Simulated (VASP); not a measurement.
# BaZrO3 (Pm-3m) in VASP: further runs

Runs on BaZrO3. Level: LDA. Tasks: single point.

All numbers are computed with VASP 6.6.1; they aren't measurements. Logs are shortened: lines on timing, memory, paths and dates and some standing lists are left out, and cuts for length are marked.

### 1 The cell of the first run

The structure is cubic, space group Pm-3m (No. 221). The conventional cell has a = 4.148 Å, b = 4.148 Å, c = 4.148 Å, α = 90.00°, β = 90.00°, γ = 90.00°. Within 3.9 Å of Ba (site symmetry m-3m) lie 12 O at 2.93 Å and 8 Zr at 3.59 Å. Zr (site symmetry m-3m) has 6 O at 2.07 Å within 2.7 Å. O (site symmetry 4/mmm) has 2 Zr at 2.07 Å within 2.7 Å.

### 2 Single point, LDA

INCAR

```
SYSTEM = BaZrO3
ALGO = Normal ; EDIFF = 1E-6
ENCUT = 1340 ; GGA = CA
GGA_COMPAT = .FALSE. ; ISIF = 2
ISMEAR = 0 ; LASPH = .TRUE.
LCHARG = .FALSE. ; LREAL = .FALSE.
LWAVE = .FALSE. ; NBANDS = 28
NELM = 120 ; PREC = Accurate
SIGMA = 0.02
```

KPOINTS

```
k-points
0
G
  6 6 6
  0 0 0
```

POSCAR

```
BaZrO3
1.0
    4.1475222560      0.0000000000      0.0000000000
    0.0000000000      4.1475222560      0.0000000000
    0.0000000000      0.0000000000      4.1475222560
Ba Zr O
1 1 3
Direct
    0.0000000000      0.0000000000      0.0000000000
    0.5000000000      0.5000000000      0.5000000000
    0.5000000000      0.5000000000      0.0000000000
    0.0000000000      0.5000000000      0.5000000000
    0.5000000000      0.0000000000      0.5000000000
```

Potentials or basis: VASP PAW LDA potentials, release 64 (Ba_sv, Zr_sv, O_h).

Command:

```sh
> cat potpaw_LDA.64/Ba_sv/POTCAR potpaw_LDA.64/Zr_sv/POTCAR potpaw_LDA.64/O_h/POTCAR > POTCAR
> mpirun -np 1 vasp_std > vasp.out
```

OUTCAR:

```text
SYSTEM = BaZrO3
   EDIFF = 1E-6
   ENCUT = 1340
   GGA = CA
   ISIF = 2
   ISMEAR = 0
   LASPH = .TRUE.
   LREAL = .FALSE.
   NELM = 120
   PREC = Accurate

 ion  position               nearest neighbor table
   1  0.000  0.000  0.000-   3 2.93   4 2.93   5 2.93   4 2.93   5 2.93   3 2.93   4 2.93   4 2.93
                             3 2.93   5 2.93   5 2.93   3 2.93   2 3.59   2 3.59   2 3.59   2 3.59
   2  0.500  0.500  0.500-   3 2.07   4 2.07   5 2.07   3 2.07   5 2.07   4 2.07   1 3.59   1 3.59
                             1 3.59   1 3.59   1 3.59   1 3.59   1 3.59   1 3.59
   3  0.500  0.500  0.000-   2 2.07   2 2.07   1 2.93   1 2.93   1 2.93   1 2.93
   4  0.000  0.500  0.500-   2 2.07   2 2.07   1 2.93   1 2.93   1 2.93   1 2.93
   5  0.500  0.000  0.500-   2 2.07   2 2.07   1 2.93   1 2.93   1 2.93   1 2.93

  LATTYP: Found a simple cubic cell.
 ALAT       =     4.1475222560

  Lattice vectors:

 A1 = (   4.1475222560,   0.0000000000,   0.0000000000)
 A2 = (   0.0000000000,   4.1475222560,   0.0000000000)
 A3 = (   0.0000000000,   0.0000000000,   4.1475222560)

Analysis of symmetry for initial positions (statically):
=====================================================================
 Subroutine PRICEL returns:
 Original cell was already a primitive cell.

 Routine SETGRP: Setting up the symmetry group for a
 simple cubic supercell.

 Subroutine GETGRP returns: Found 48 space group operations
 (whereof 48 operations were pure point group operations)
 out of a pool of 48 trial point group operations.

The static configuration has the point symmetry O_h .

Analysis of symmetry for dynamics (positions and initial velocities):
=====================================================================
 Subroutine PRICEL returns:
 Original cell was already a primitive cell.

 Routine SETGRP: Setting up the symmetry group for a
 simple cubic supercell.

 Subroutine GETGRP returns: Found 48 space group operations
 (whereof 48 operations were pure point group operations)
 out of a pool of 48 trial point group operations.

The dynamic configuration has the point symmetry O_h .

 Subroutine INISYM returns: Found 48 space group operations
 (whereof 48 operations are pure point group operations),
 and found     1 'primitive' translations

----------------------------------------------------------------------------------------

                                     Primitive cell

  volume of cell :      71.3454

  direct lattice vectors                    reciprocal lattice vectors
     4.147522256  0.000000000  0.000000000     0.241107808  0.000000000  0.000000000
     0.000000000  4.147522256  0.000000000     0.000000000  0.241107808  0.000000000
     0.000000000  0.000000000  4.147522256     0.000000000  0.000000000  0.241107808

  length of vectors
     4.147522256  4.147522256  4.147522256     0.241107808  0.241107808  0.241107808

  position of ions in fractional coordinates (direct lattice)
     0.000000000  0.000000000  0.000000000
     0.500000000  0.500000000  0.500000000
     0.500000000  0.500000000  0.000000000
     0.000000000  0.500000000  0.500000000
     0.500000000  0.000000000  0.500000000

  ion indices of the primitive-cell ions
   primitive index   ion index
                 1           1
                 2           2
                 3           3
                 4           4
                 5           5

----------------------------------------------------------------------------------------

 KPOINTS: k-points

Automatic generation of k-mesh.
 Grid dimensions read from file:
 generate k-points for:    6    6    6

 Generating k-lattice:

  Cartesian coordinates                     Fractional coordinates (reciprocal lattice)
     0.040184635  0.000000000  0.000000000     0.166666667  0.000000000  0.000000000
     0.000000000  0.040184635  0.000000000     0.000000000  0.166666667  0.000000000
     0.000000000  0.000000000  0.040184635     0.000000000  0.000000000  0.166666667

  Length of vectors
     0.040184635  0.040184635  0.040184635

  Shift w.r.t. Gamma in fractional coordinates (k-lattice)
     0.000000000  0.000000000  0.000000000

 Subroutine IBZKPT returns following result:
 ===========================================

 Found     20 irreducible k-points:

 Following reciprocal coordinates:
            Coordinates               Weight
  0.000000  0.000000  0.000000      1.000000
  0.166667  0.000000  0.000000      6.000000
  0.333333  0.000000  0.000000      6.000000
  0.500000  0.000000  0.000000      3.000000
  0.166667  0.166667  0.000000     12.000000
  0.333333  0.166667  0.000000     24.000000
[... 12 lines left out ...]
  0.500000  0.500000  0.333333      6.000000
  0.500000  0.500000  0.500000      1.000000
   k-points           NKPTS =     20   k-points in BZ     NKDIM =     20   number of bands    NBANDS=     28
   number of dos      NEDOS =    301   number of ions     NIONS =      5
   total plane-waves  NPLWV = 125000
   dimension x,y,z NGX =    50 NGY =   50 NGZ =   50
   dimension x,y,z NGXF=   100 NGYF=  100 NGZF=  100
   ions per type =               1   1   3
   NGX,Y,Z   is equivalent  to a cutoff of  20.04, 20.04, 20.04 a.u.
   NGXF,Y,Z  is equivalent  to a cutoff of  40.08, 40.08, 40.08 a.u.
 SYSTEM =  BaZrO3
   PREC   = accura    normal or accurate (medium, high low for compatibility)
   ISTART =      0    job   : 0-new  1-cont  2-samecut
   ICHARG =      2    charge: 1-file 2-atom 10-const
   ISPIN  =      1    spin polarized calculation?
   LNONCOLLINEAR =      F non collinear calculations
   LSORBIT =      F    spin-orbit coupling
   LASPH  =      T    aspherical Exc in radial PAW
   ENCUT  = 1340.0 eV  98.49 Ry    9.92 a.u.  12.38 12.38 12.38*2*pi/ulx,y,z
   NELM   =    120;   NELMIN=  2; NELMDL= -5     # of ELM steps
   EDIFF  = 0.1E-05   stopping-criterion for ELM
   LREAL  =      F    real-space projection
   EDIFFG = 0.1E-04   stopping-criterion for IOM
   NSW    =      0    number of steps for IOM
   IBRION =     -1    ionic relax: 0-MD 1-quasi-New 2-CG
   NFREE  =      0    steps in history (QN), initial steepest desc. (CG)
   ISIF   =      2    stress and relaxation
   ISYM   =      2    0-nonsym 1-usesym 2-fastsym
   POTIM  = 0.5000    time-step for ionic-motion
   TEBEG  =    0.0;   TEEND  =   0.0 temperature during run
   PSTRESS=    0.0 pullay stress
   NELECT =      40.0000    total number of electrons
   NUPDOWN=      -1.0000    fix difference up-down
   EMIN   =  10.00;   EMAX   =-10.00  energy-range for DOS
   EFERMI =   0.00;   METHOD = LEGACY
   ISMEAR =     0;   SIGMA  =   0.02  broadening in eV -4-tet -1-fermi 0-gaus
   EFERMI_NEDOS =   21; number of points for ismear=-14 and -15
   IALGO  =     38    algorithm
   IMIX   =      4    mixing-type and parameters
     AMIX     =   0.40;   BMIX     =  1.00
     AMIX_MAG =   1.60;   BMIX_MAG =  1.00
  volume/ion in A,a.u.               =      14.27        96.29
  Fermi-wavevector in a.u.,A,eV,Ry     =   1.349914  2.550968 24.793459  1.822268
  Thomas-Fermi vector in A             =   2.477462
   LORBIT       =      0    0 simple, 1 ext, 2 COOP (PROOUT), +10 PAW based schemes
   GGA     = CA    functional components
   LHFCALC =     F    Hartree Fock is set to
   AEXX    =    0.0000 exact exchange contribution
   IVDW    =     0    specifies the selected vdW correction
   LEPSILON=     F    determine dielectric tensor
   LRPA    =     F    only Hartree local field effects (RPA)
 non-spin polarized calculation
 Gauss-broadening in eV      SIGMA  =   0.02
  energy-cutoff  :     1340.00
  volume of cell :       71.35
 maximum number of plane-waves:      8025
 NGX is ok and might be reduce to    50
   NGX = 25   NGY = 25   NGZ = 25

 number of electron      39.9999996 magnetization

 Free energy of the ion-electron system (eV)
  ---------------------------------------------------
  ext. energy  EPLUGINS =         0.00000000
  ---------------------------------------------------
  free energy    TOTEN  =       -45.76458685 eV

  energy without entropy =      -45.76458685  energy(sigma->0) =      -45.76458685

 E-fermi :   4.2873     XC(G=0): -11.3980

 val. band max:        4.0254085955   @ k =   0.5000   0.5000   0.5000
 cond. band min:       7.1635788242   @ k =   0.0000   0.0000   0.0000
 fundamental gap:      3.1381702287
 Fermi energy:         4.2872894108

 k-point     1 :       0.0000    0.0000    0.0000
  band No.  band energies     occupation
      1     -42.4386      2.00000
      2     -21.0140      2.00000
      3     -20.8231      2.00000
      4     -20.8231      2.00000
      5     -20.8231      2.00000
      6     -12.0788      2.00000
[... 20 lines left out ...]
     27      11.8658      0.00000
     28      11.8658      0.00000

 k-point     2 :       0.1667    0.0000    0.0000
  band No.  band energies     occupation
      1     -42.4375      2.00000
      2     -21.0943      2.00000
      3     -20.8209      2.00000
      4     -20.8209      2.00000
      5     -20.7978      2.00000
      6     -12.1002      2.00000
[... 20 lines left out ...]
     27      11.8682      0.00000
     28      12.3931      0.00000

 k-point     3 :       0.3333    0.0000    0.0000
  band No.  band energies     occupation
      1     -42.4355      2.00000
      2     -21.2375      2.00000
      3     -20.8165      2.00000
      4     -20.8165      2.00000
      5     -20.7576      2.00000
      6     -12.2389      2.00000
[... 20 lines left out ...]
     27      11.8676      0.00000
     28      12.0773      0.00000

 k-point     4 :       0.5000    0.0000    0.0000
  band No.  band energies     occupation
      1     -42.4345      2.00000
      2     -21.3044      2.00000
      3     -20.8143      2.00000
      4     -20.8143      2.00000
      5     -20.7390      2.00000
      6     -12.3137      2.00000
[... 454 lines left out ...]
     27      12.4385      0.00000
     28      13.1754      0.00000

 k-point    19 :       0.5000    0.5000    0.3333
  band No.  band energies     occupation
      1     -42.4274      2.00000
      2     -21.0944      2.00000
      3     -21.0944      2.00000
      4     -21.0234      2.00000
      5     -20.8669      2.00000
      6     -11.0478      2.00000
[... 20 lines left out ...]
     27      12.7187      0.00000
     28      13.5465      0.00000

 k-point    20 :       0.5000    0.5000    0.5000
  band No.  band energies     occupation
      1     -42.4264      2.00000
      2     -21.0913      2.00000
      3     -21.0913      2.00000
      4     -21.0913      2.00000
      5     -20.8558      2.00000
      6     -10.7197      2.00000
[... 20 lines left out ...]
     27      13.4136      0.00000
     28      13.4136      0.00000

------------------------ aborting loop because EDIFF is reached ----------------------------------------

  FORCE on cell =-STRESS in cart. coord.  units (eV):
  Direction    XX          YY          ZZ          XY          YZ          ZX
  --------------------------------------------------------------------------------------
  -------------------------------------------------------------------------------------
  Total        0.5939979      0.5939979      0.5939979      0.0000000      0.0000000      0.0000000
  in kB       13.3391851     13.3391851     13.3391851      0.0000000      0.0000000      0.0000000
  external PRESSURE =      13.3391851 kB  Pullay stress =       0.0000000 kB

 VOLUME and BASIS-vectors are now :
 -----------------------------------------------------------------------------
  energy-cutoff  :     1340.00
  volume of cell :       71.35
      direct lattice vectors                 reciprocal lattice vectors
     4.147522256  0.000000000  0.000000000     0.241107808  0.000000000  0.000000000
     0.000000000  4.147522256  0.000000000     0.000000000  0.241107808  0.000000000
     0.000000000  0.000000000  4.147522256     0.000000000  0.000000000  0.241107808

 POSITION                                       TOTAL-FORCE (eV/Angst)
 -----------------------------------------------------------------------------------
      0.00000      0.00000      0.00000         0.000000      0.000000      0.000000
      2.07376      2.07376      2.07376         0.000000      0.000000      0.000000
      2.07376      2.07376      0.00000         0.000000      0.000000      0.000000
      0.00000      2.07376      2.07376         0.000000      0.000000      0.000000
      2.07376      0.00000      2.07376         0.000000      0.000000      0.000000
 -----------------------------------------------------------------------------------
    total drift:                                0.000000     -0.000000      0.000000

  FREE ENERGIE OF THE ION-ELECTRON SYSTEM (eV)
  ---------------------------------------------------
  free  energy   TOTEN  =       -45.7645868506 eV

  energy  without entropy=      -45.7645868506  energy(sigma->0) =      -45.76458685
```

It took 3.1 min on 1 thread of Intel Xeon Platinum 8488C (Sapphire Rapids), shared host; peak memory 0.4 GiB.

What came out:

```
Free energy            : -45.7646 eV
Pressure               : 1.3 GPa
Band gap on the k mesh : 3.14 eV (least direct gap 3.31 eV)
```

Caveat: spin-orbit coupling is left out, which moves the levels of the heavy elements.

### 3 Single point, LDA

INCAR

```
PREC = Accurate ; ENCUT = 600
EDIFF = 1E-6 ; ISMEAR = 0
SIGMA = 0.02 ; LREAL = F
LASPH = T ; NELM = 120
ALGO = Normal ; ISIF = 2
LWAVE = F ; LCHARG = T
GGA = CA ; LELF = T
LVHAR = T ; NBANDS = 28
GGA_COMPAT = F
```

KPOINTS

```
Automatic mesh
0
Gamma
  6 6 6
```

POSCAR is that of step 2.

Potentials or basis: VASP PAW LDA potentials, release 64 (Ba_sv, Zr_sv, O).

Command:

```sh
> cat potpaw_LDA.64/Ba_sv/POTCAR potpaw_LDA.64/Zr_sv/POTCAR potpaw_LDA.64/O/POTCAR > POTCAR
> mpirun -np 1 vasp_std > vasp.out
```

It took 55 s on 1 thread of Intel Xeon 8481C, shared host; peak memory 0.2 GiB.

The run converged. Its results:

```
Free energy            : -45.7452 eV
Pressure               : 1.3 GPa
Band gap on the k mesh : 3.13 eV (least direct gap 3.31 eV)
```

Levels at points of the mesh, in eV from the valence-band top:
| k point | band 18 | band 19 | band 20 | band 21 | band 22 | band 23 |
| --- | --- | --- | --- | --- | --- | --- |
| (0.00, 0.00, 0.00) | -0.18 | -0.18 | -0.18 | 3.13 | 3.13 | 3.13 |
| (0.50, 0.00, 0.00) | -1.81 | -0.40 | -0.40 | 3.62 | 5.86 | 5.86 |
| (0.50, 0.50, 0.00) | -0.93 | -0.70 | -0.08 | 5.83 | 5.83 | 6.57 |
| (0.50, 0.50, 0.50) | 0.00 | 0.00 | 0.00 | 6.04 | 6.04 | 6.04 |

Caveat: spin-orbit coupling is left out, which moves the levels of the heavy elements.
